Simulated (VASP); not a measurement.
# LaHf3 (Pm-3m) in VASP: further runs

The runs below take LaHf3 through single point, relaxation of cell and atoms, with PBE.

All numbers are computed with VASP 6.6.1; they aren't measurements. Logs are shortened: lines on timing, memory, paths and dates and some standing lists are left out, and cuts for length are marked.

### 1 The cell of the first run

It takes space group Pm-3m (No. 221, cubic). Conventional cell: a = 4.640 Å, b = 4.640 Å, c = 4.640 Å, α = 90.00°, β = 90.00°, γ = 90.00°. La (site symmetry m-3m) has 12 Hf at 3.28 Å within 4.3 Å. Within 4.3 Å of Hf (site symmetry 4/mmm) lie 4 La at 3.28 Å and 8 Hf at 3.28 Å.

The cell was generated, and may not be a known phase.

### 2 Single point, PBE

Contents of INCAR:

```
SYSTEM = LaHf3
ALGO = Normal
EDIFF = 1E-7
ENCUT = 520
GGA = PE
ISIF = 2
ISMEAR = 0
LASPH = .TRUE.
LCHARG = .TRUE.
LELF = .TRUE.
LREAL = .FALSE.
LVHAR = .TRUE.
LWAVE = .FALSE.
NBANDS = 28
NELM = 100
PREC = Accurate
SIGMA = 0.1
```

Contents of KPOINTS:

```
k-points
0
G
  10 10 10
  0 0 0
```

Contents of POSCAR:

```
LaHf3
1.0
    4.6400115531      0.0000000000      0.0000000000
    0.0000000000      4.6400115531      0.0000000000
    0.0000000000      0.0000000000      4.6400115531
La Hf
1 3
Direct
    0.0000000000      0.0000000000      0.0000000000
    0.0000000000      0.5000000000      0.5000000000
    0.5000000000      0.5000000000      0.0000000000
    0.5000000000      0.0000000000      0.5000000000
```

Potentials or basis: VASP PAW PBE potentials, release 64 (La, Hf_pv).

The run is started by

```
$ cat potpaw_PBE.64/La/POTCAR potpaw_PBE.64/Hf_pv/POTCAR > POTCAR
$ mpirun -np 1 vasp_std > vasp.out
```

OUTCAR:

```text
SYSTEM = LaHf3
   EDIFF = 1E-7
   ENCUT = 520
   GGA = PE
   ISIF = 2
   ISMEAR = 0
   LASPH = .TRUE.
   LREAL = .FALSE.
   NELM = 100
   PREC = Accurate

 ion  position               nearest neighbor table
   1  0.000  0.000  0.000-   2 3.28   3 3.28   4 3.28   2 3.28   4 3.28   2 3.28   3 3.28   2 3.28
                             3 3.28   4 3.28   4 3.28   3 3.28
   2  0.000  0.500  0.500-   1 3.28   3 3.28   4 3.28   1 3.28   3 3.28   1 3.28   4 3.28   1 3.28
                             3 3.28   4 3.28   3 3.28   4 3.28
   3  0.500  0.500  0.000-   1 3.28   2 3.28   4 3.28   2 3.28   4 3.28   1 3.28   4 3.28   4 3.28
                             1 3.28   2 3.28   2 3.28   1 3.28
   4  0.500  0.000  0.500-   1 3.28   2 3.28   3 3.28   1 3.28   3 3.28   2 3.28   3 3.28   3 3.28
                             1 3.28   2 3.28   1 3.28   2 3.28

  LATTYP: Found a simple cubic cell.
 ALAT       =     4.6400115531

  Lattice vectors:

 A1 = (   4.6400115531,   0.0000000000,   0.0000000000)
 A2 = (   0.0000000000,   4.6400115531,   0.0000000000)
 A3 = (   0.0000000000,   0.0000000000,   4.6400115531)

Analysis of symmetry for initial positions (statically):
=====================================================================
 Subroutine PRICEL returns:
 Original cell was already a primitive cell.

 Routine SETGRP: Setting up the symmetry group for a
 simple cubic supercell.

 Subroutine GETGRP returns: Found 48 space group operations
 (whereof 48 operations were pure point group operations)
 out of a pool of 48 trial point group operations.

The static configuration has the point symmetry O_h .

Analysis of symmetry for dynamics (positions and initial velocities):
=====================================================================
 Subroutine PRICEL returns:
 Original cell was already a primitive cell.

 Routine SETGRP: Setting up the symmetry group for a
 simple cubic supercell.

 Subroutine GETGRP returns: Found 48 space group operations
 (whereof 48 operations were pure point group operations)
 out of a pool of 48 trial point group operations.

The dynamic configuration has the point symmetry O_h .

 Subroutine INISYM returns: Found 48 space group operations
 (whereof 48 operations are pure point group operations),
 and found     1 'primitive' translations

----------------------------------------------------------------------------------------

                                     Primitive cell

  volume of cell :      99.8981

  direct lattice vectors                    reciprocal lattice vectors
     4.640011553  0.000000000  0.000000000     0.215516705  0.000000000  0.000000000
     0.000000000  4.640011553  0.000000000     0.000000000  0.215516705  0.000000000
     0.000000000  0.000000000  4.640011553     0.000000000  0.000000000  0.215516705

  length of vectors
     4.640011553  4.640011553  4.640011553     0.215516705  0.215516705  0.215516705

  position of ions in fractional coordinates (direct lattice)
     0.000000000  0.000000000  0.000000000
     0.000000000  0.500000000  0.500000000
     0.500000000  0.500000000  0.000000000
     0.500000000  0.000000000  0.500000000

  ion indices of the primitive-cell ions
   primitive index   ion index
                 1           1
                 2           2
                 3           3
                 4           4

----------------------------------------------------------------------------------------

 KPOINTS: k-points

Automatic generation of k-mesh.
 Grid dimensions read from file:
 generate k-points for:   10   10   10

 Generating k-lattice:

  Cartesian coordinates                     Fractional coordinates (reciprocal lattice)
     0.021551670  0.000000000  0.000000000     0.100000000  0.000000000  0.000000000
     0.000000000  0.021551670  0.000000000     0.000000000  0.100000000  0.000000000
     0.000000000  0.000000000  0.021551670     0.000000000  0.000000000  0.100000000

  Length of vectors
     0.021551670  0.021551670  0.021551670

  Shift w.r.t. Gamma in fractional coordinates (k-lattice)
     0.000000000  0.000000000  0.000000000

 Subroutine IBZKPT returns following result:
 ===========================================

 Found     56 irreducible k-points:

 Following reciprocal coordinates:
            Coordinates               Weight
  0.000000  0.000000  0.000000      1.000000
  0.100000  0.000000  0.000000      6.000000
  0.200000  0.000000  0.000000      6.000000
  0.300000  0.000000  0.000000      6.000000
  0.400000  0.000000  0.000000      6.000000
  0.500000  0.000000  0.000000      3.000000
[... 16 lines left out ...]
  0.200000  0.100000  0.100000     24.000000
  0.300000  0.100000  0.100000     24.000000
 [... further k-points ...]
   k-points           NKPTS =     56   k-points in BZ     NKDIM =     56   number of bands    NBANDS=     28
   number of dos      NEDOS =    301   number of ions     NIONS =      4
   total plane-waves  NPLWV =  46656
   dimension x,y,z NGX =    36 NGY =   36 NGZ =   36
   dimension x,y,z NGXF=    72 NGYF=   72 NGZF=   72
   ions per type =               1   3
   NGX,Y,Z   is equivalent  to a cutoff of  12.90, 12.90, 12.90 a.u.
   NGXF,Y,Z  is equivalent  to a cutoff of  25.80, 25.80, 25.80 a.u.
 SYSTEM =  LaHf3
   PREC   = accura    normal or accurate (medium, high low for compatibility)
   ISTART =      0    job   : 0-new  1-cont  2-samecut
   ICHARG =      2    charge: 1-file 2-atom 10-const
   ISPIN  =      1    spin polarized calculation?
   LNONCOLLINEAR =      F non collinear calculations
   LSORBIT =      F    spin-orbit coupling
   LASPH  =      T    aspherical Exc in radial PAW
   ENCUT  =  520.0 eV  38.22 Ry    6.18 a.u.   8.63  8.63  8.63*2*pi/ulx,y,z
   NELM   =    100;   NELMIN=  2; NELMDL= -5     # of ELM steps
   EDIFF  = 0.1E-06   stopping-criterion for ELM
   LREAL  =      F    real-space projection
   EDIFFG = 0.1E-05   stopping-criterion for IOM
   NSW    =      0    number of steps for IOM
   IBRION =     -1    ionic relax: 0-MD 1-quasi-New 2-CG
   NFREE  =      0    steps in history (QN), initial steepest desc. (CG)
   ISIF   =      2    stress and relaxation
   ISYM   =      2    0-nonsym 1-usesym 2-fastsym
   POTIM  = 0.5000    time-step for ionic-motion
   TEBEG  =    0.0;   TEEND  =   0.0 temperature during run
   PSTRESS=    0.0 pullay stress
   NELECT =      41.0000    total number of electrons
   NUPDOWN=      -1.0000    fix difference up-down
   EMIN   =  10.00;   EMAX   =-10.00  energy-range for DOS
   EFERMI =   0.00;   METHOD = LEGACY
   ISMEAR =     0;   SIGMA  =   0.10  broadening in eV -4-tet -1-fermi 0-gaus
   EFERMI_NEDOS =   21; number of points for ismear=-14 and -15
   IALGO  =     38    algorithm
   IMIX   =      4    mixing-type and parameters
     AMIX     =   0.40;   BMIX     =  1.00
     AMIX_MAG =   1.60;   BMIX_MAG =  1.00
  volume/ion in A,a.u.               =      24.97       168.54
  Fermi-wavevector in a.u.,A,eV,Ry     =   1.216607  2.299054 20.138434  1.480133
  Thomas-Fermi vector in A             =   2.351955
   LORBIT       =      0    0 simple, 1 ext, 2 COOP (PROOUT), +10 PAW based schemes
   GGA     = PE    functional components
   LHFCALC =     F    Hartree Fock is set to
   AEXX    =    0.0000 exact exchange contribution
   IVDW    =     0    specifies the selected vdW correction
   LEPSILON=     F    determine dielectric tensor
   LRPA    =     F    only Hartree local field effects (RPA)
 non-spin polarized calculation
 Gauss-broadening in eV      SIGMA  =   0.10
  energy-cutoff  :      520.00
  volume of cell :       99.90
 maximum number of plane-waves:      2730
 NGX is ok and might be reduce to    36

 number of electron      41.0000007 magnetization

 Free energy of the ion-electron system (eV)
  ---------------------------------------------------
  ext. energy  EPLUGINS =         0.00000000
  ---------------------------------------------------
  free energy    TOTEN  =       -33.64445234 eV

  energy without entropy =      -33.62541146  energy(sigma->0) =      -33.63493190

 E-fermi :   6.1686     XC(G=0): -10.9209

 val. band max:        6.1531372665   @ k =   0.4000   0.2000   0.1000
 cond. band min:       6.1718308273   @ k =   0.4000   0.3000   0.1000
 fundamental gap:      0.0186935608
 Fermi energy:         6.1686052586

 k-point     1 :       0.0000    0.0000    0.0000
  band No.  band energies     occupation
      1     -25.5233      2.00000
      2     -24.7837      2.00000
      3     -24.7837      2.00000
      4     -24.7837      2.00000
      5     -24.5927      2.00000
      6     -24.5927      2.00000
[... 20 lines left out ...]
     27       9.1379      0.00000
     28       9.1379      0.00000

 k-point     2 :       0.1000    0.0000    0.0000
  band No.  band energies     occupation
      1     -25.5313      2.00000
      2     -24.7784      2.00000
      3     -24.7784      2.00000
      4     -24.7684      2.00000
      5     -24.5944      2.00000
      6     -24.5944      2.00000
[... 20 lines left out ...]
     27       9.0421      0.00000
     28       9.1453      0.00000

 k-point     3 :       0.2000    0.0000    0.0000
  band No.  band energies     occupation
      1     -25.5513      2.00000
      2     -24.7634      2.00000
      3     -24.7634      2.00000
      4     -24.7270      2.00000
      5     -24.5996      2.00000
      6     -24.5996      2.00000
[... 20 lines left out ...]
     27       8.7446      0.00000
     28       9.1712      0.00000

 k-point     4 :       0.3000    0.0000    0.0000
  band No.  band energies     occupation
      1     -25.5742      2.00000
      2     -24.7418      2.00000
      3     -24.7418      2.00000
      4     -24.6701      2.00000
      5     -24.6090      2.00000
      6     -24.6090      2.00000
[... 20 lines left out ...]
     27       8.2120      0.00000
     28       8.6932      0.00000

 k-point     5 :       0.4000    0.0000    0.0000
  band No.  band energies     occupation
      1     -25.5916      2.00000
      2     -24.7197      2.00000
      3     -24.7197      2.00000
      4     -24.6209      2.00000
      5     -24.6209      2.00000
      6     -24.6097      2.00000
[... 20 lines left out ...]
     27       8.1655      0.00000
     28       8.1655      0.00000

 k-point     6 :       0.5000    0.0000    0.0000
  band No.  band energies     occupation
      1     -25.5980      2.00000
      2     -24.7090      2.00000
      3     -24.7090      2.00000
      4     -24.6277      2.00000
      5     -24.6277      2.00000
      6     -24.5994      2.00000
[... 463 lines left out ...]
      5     -24.6350      2.00000
      6     -24.6256      2.00000
[... 20 lines left out ...]
     27       8.1171      0.00000
     28       8.1903      0.00000

 k-point    22 :       0.1000    0.1000    0.1000
  band No.  band energies     occupation
      1     -25.5448      2.00000
      2     -24.7652      2.00000
      3     -24.7572      2.00000
      4     -24.7572      2.00000
      5     -24.6038      2.00000
      6     -24.6038      2.00000
[... 20 lines left out ...]
     27       9.0653      0.00000
     28       9.0749      0.00000

 k-point    23 :       0.2000    0.1000    0.1000
  band No.  band energies     occupation
      1     -25.5606      2.00000
      2     -24.7540      2.00000
      3     -24.7440      2.00000
      4     -24.7220      2.00000
      5     -24.6172      2.00000
      6     -24.6056      2.00000
[... 20 lines left out ...]
     27       8.8317      0.00000
     28       9.0608      0.00000

 k-point    24 :       0.3000    0.1000    0.1000
  band No.  band energies     occupation
      1     -25.5789      2.00000
      2     -24.7396      2.00000
      3     -24.7243      2.00000
      4     -24.6739      2.00000
      5     -24.6334      2.00000
      6     -24.6069      2.00000
[... 20 lines left out ...]
     27       8.4257      0.00000
     28       8.7346      0.00000

 [... further k-points ...]

------------------------ aborting loop because EDIFF is reached ----------------------------------------

  FORCE on cell =-STRESS in cart. coord.  units (eV):
  Direction    XX          YY          ZZ          XY          YZ          ZX
  --------------------------------------------------------------------------------------
  -------------------------------------------------------------------------------------
  Total       -0.1591709     -0.1591709     -0.1591709      0.0000000      0.0000000     -0.0000000
  in kB       -2.5528018     -2.5528018     -2.5528018      0.0000000      0.0000000     -0.0000000
  external PRESSURE =      -2.5528018 kB  Pullay stress =       0.0000000 kB

 VOLUME and BASIS-vectors are now :
 -----------------------------------------------------------------------------
  energy-cutoff  :      520.00
  volume of cell :       99.90
      direct lattice vectors                 reciprocal lattice vectors
     4.640011553  0.000000000  0.000000000     0.215516705  0.000000000  0.000000000
     0.000000000  4.640011553  0.000000000     0.000000000  0.215516705  0.000000000
     0.000000000  0.000000000  4.640011553     0.000000000  0.000000000  0.215516705

 POSITION                                       TOTAL-FORCE (eV/Angst)
 -----------------------------------------------------------------------------------
      0.00000      0.00000      0.00000         0.000000      0.000000      0.000000
      0.00000      2.32001      2.32001         0.000000      0.000000      0.000000
      2.32001      2.32001      0.00000         0.000000      0.000000      0.000000
      2.32001      0.00000      2.32001         0.000000      0.000000      0.000000
 -----------------------------------------------------------------------------------
    total drift:                                0.000000      0.000000      0.000000

  FREE ENERGIE OF THE ION-ELECTRON SYSTEM (eV)
  ---------------------------------------------------
  free  energy   TOTEN  =       -33.6444523369 eV

  energy  without entropy=      -33.6254114578  energy(sigma->0) =      -33.63493190
```

Wall time 1.8 min (1 thread of AMD EPYC 9R45 (Zen 5), shared host); peak memory 0.29 GiB.

Results:

```
Free energy            : -33.6445 eV
Pressure               : -0.3 GPa
Band gap on the k mesh : zero (an odd number of electrons rules out a gap without spin polarisation)
```

Levels at points of the mesh, in eV from the Fermi level:
```tsv
k point	band 17	band 18	band 19	band 20	band 21	band 22	band 23	band 24
(0.00, 0.00, 0.00)	-2.28	-2.02	-2.02	-2.02	1.32	1.32	1.32	2.37
(0.50, 0.00, 0.00)	-1.21	-0.88	-0.63	-0.49	-0.49	0.13	0.13	1.05
(0.50, 0.50, 0.00)	-1.03	-0.69	-0.40	-0.40	-0.10	-0.10	0.05	0.15
(0.50, 0.50, 0.50)	-1.63	0.02	0.84	0.84	0.84	1.21	1.21	1.21
```

Caveat: spin-orbit coupling is left out, which moves the levels of the heavy elements.

### 3 Relaxation of cell and atoms, PBE

This run uses another cell than the first one, of 24.16 Å³/atom.

Contents of INCAR:

```
PREC = Accurate
ENCUT = 600
EDIFF = 1E-6
ISMEAR = 0
SIGMA = 0.1
LREAL = F
LASPH = T
NELM = 100
ALGO = Normal
ISIF = 3
LWAVE = F
LCHARG = F
GGA = PE
IBRION = 2
NSW = 100
EDIFFG = -0.01
```

Contents of KPOINTS:

```
regular mesh
0
Gamma
  10 10 10
```

Contents of POSCAR:

```
LaHf3
1.0
    4.5892849400      0.0000000000      0.0000000000
    0.0000000000      4.5892849400      0.0000000000
    0.0000000000      0.0000000000      4.5892849400
La Hf
1 3
Direct
    0.0000000000      0.0000000000      0.0000000000
    0.0000000000      0.5000000000      0.5000000000
    0.5000000000      0.5000000000      0.0000000000
    0.5000000000      0.0000000000      0.5000000000
```

Potentials or basis: VASP PAW PBE potentials, release 64 (La, Hf_pv).

The run is started by

```
$ cat potpaw_PBE.64/La/POTCAR potpaw_PBE.64/Hf_pv/POTCAR > POTCAR
$ mpirun -np 1 vasp_std > vasp.out
```

It took 4.6 min on 1 thread of AMD EPYC 9R45 (Zen 5), shared host; peak memory 0.34 GiB.

Results (log left out):

| Quantity | Value |
| --- | --- |
| Free energy | -33.6457 eV |
| Relaxed volume | 24.89 Å³/atom |
| Relaxed cell | a = 4.635 Å, b = 4.635 Å, c = 4.635 Å, α = 90.00°, β = 90.00°, γ = 90.00° |
| Space group after relaxing (to 0.1 Å) | Pm-3m (No. 221) |
| Energy gained by relaxing | 5.4 meV/atom |
| Ionic steps | 3 |
| Pressure after relaxing | 0.0 GPa |
| Band gap on the k mesh | zero (an odd number of electrons rules out a gap without spin polarisation) |

The path:
```
step  energy change (eV)  largest force (eV/Å)  pressure (GPa)  volume (Å³)
   1              0.0000                0.0000            2.42        96.66
   2             -0.0094                0.0000           -1.68       101.84
   3             -0.0215                0.0000           -0.01        99.58
```

Final structure:
```
CELL_PARAMETERS angstrom
4.63507 0.00000 0.00000
0.00000 4.63507 0.00000
0.00000 0.00000 4.63507
ATOMIC_POSITIONS crystal
La 0.00000 0.00000 0.00000
Hf 0.00000 0.50000 0.50000
Hf 0.50000 0.50000 0.00000
Hf 0.50000 0.00000 0.50000
```

Levels at points of the mesh, in eV from the Fermi level:
```csv
k point,band 16,band 17,band 18,band 19,band 20,band 21,band 22,band 23,band 24
"(0.00, 0.00, 0.00)",-3.30,-2.29,-2.03,-2.03,-2.03,1.32,1.32,1.32,2.38
"(0.50, 0.00, 0.00)",-1.88,-1.22,-0.89,-0.64,-0.49,-0.49,0.13,0.13,1.07
"(0.50, 0.50, 0.00)",-2.12,-1.02,-0.70,-0.41,-0.41,-0.11,-0.11,0.05,0.15
"(0.50, 0.50, 0.50)",-3.68,-1.63,0.03,0.84,0.84,0.84,1.21,1.21,1.21
```

Caveat: the highest band is partly filled, so the run has too few bands; spin-orbit coupling is left out, which moves the levels of the heavy elements.

### 4 Single point, PBE

This run uses another cell than the first one, of 24.16 Å³/atom.

Contents of INCAR:

```
SYSTEM = LaHf3
ALGO     = Normal         ! electronic algorithm
EDIFF    = 1E-7           ! SCF threshold, eV
ENCUT    = 520            ! plane-wave cutoff, eV
GGA      = PE             ! functional
ISIF     = 2              ! what is computed and relaxed
ISMEAR   = 0              ! smearing method
LASPH    = .True.         ! aspherical terms in the spheres
LCHARG   = .False.        ! write CHGCAR
LREAL    = .False.        ! projectors in reciprocal space
LWAVE    = .False.        ! write WAVECAR
NBANDS   = 28             ! bands
NELM     = 100            ! most SCF steps
PREC     = Accurate       ! precision mode
SIGMA    = 0.1            ! smearing width, eV
```

Contents of KPOINTS:

```
k-points
0
Gamma
  4 4 4
  0 0 0
```

POSCAR is that of step 3.

The run is started by

```
$ cat potpaw_PBE.64/La/POTCAR potpaw_PBE.64/Hf_pv/POTCAR > POTCAR
$ mpirun -np 1 vasp_std > vasp.out
```

Run time: 26 s. Hardware: 1 thread of AMD EPYC 9R45 (Zen 5), shared host; peak memory 0.19 GiB.

The run converged. Its results:

```yaml
Free_energy: -33.6485 eV
Pressure: 2.5 GPa
Band_gap_on_the_k_mesh: zero (an odd number of electrons rules out a gap without spin polarisation)
```

Levels at points of the mesh, in eV from the Fermi level:
```tsv
k point	band 17	band 18	band 19	band 20	band 21	band 22	band 23	band 24
(0.00, 0.00, 0.00)	-2.50	-2.27	-2.27	-2.27	1.19	1.19	1.19	2.33
(0.50, 0.00, 0.00)	-1.40	-1.09	-0.86	-0.64	-0.64	0.01	0.01	0.93
(0.50, 0.50, 0.00)	-1.14	-0.86	-0.57	-0.57	-0.28	-0.28	-0.11	-0.04
(0.50, 0.50, 0.50)	-1.81	-0.01	0.69	0.69	0.69	1.08	1.08	1.08
```

Caveat: spin-orbit coupling is left out, which moves the levels of the heavy elements.

### 5 Overview

```csv
task,cell,k mesh,cutoff (eV),gap on the mesh (eV),pressure (GPa)
single point,"a = 4.640 Å, 4 atoms",10 × 10 × 10,520,none,-0.3
relaxation of cell and atoms,"relaxed from a = 4.589 Å, 4 atoms",10 × 10 × 10,600,none,0.0
single point,"a = 4.589 Å, 4 atoms",4 × 4 × 4,520,none,2.5
```

Alike in all rows: level PBE; potentials or basis VASP PAW PBE potentials, release 64 (La, Hf_pv); no spin polarisation; smearing gaussian 0.1 eV.

Caveats: spin-orbit coupling is left out, which moves the levels of the heavy elements; the highest band is partly filled, so the run has too few bands (at least some runs).

Absolute energies hang on the potentials; compare differences alone.

The gap in the log of VASP goes by the Fermi energy; the results here count the filled bands.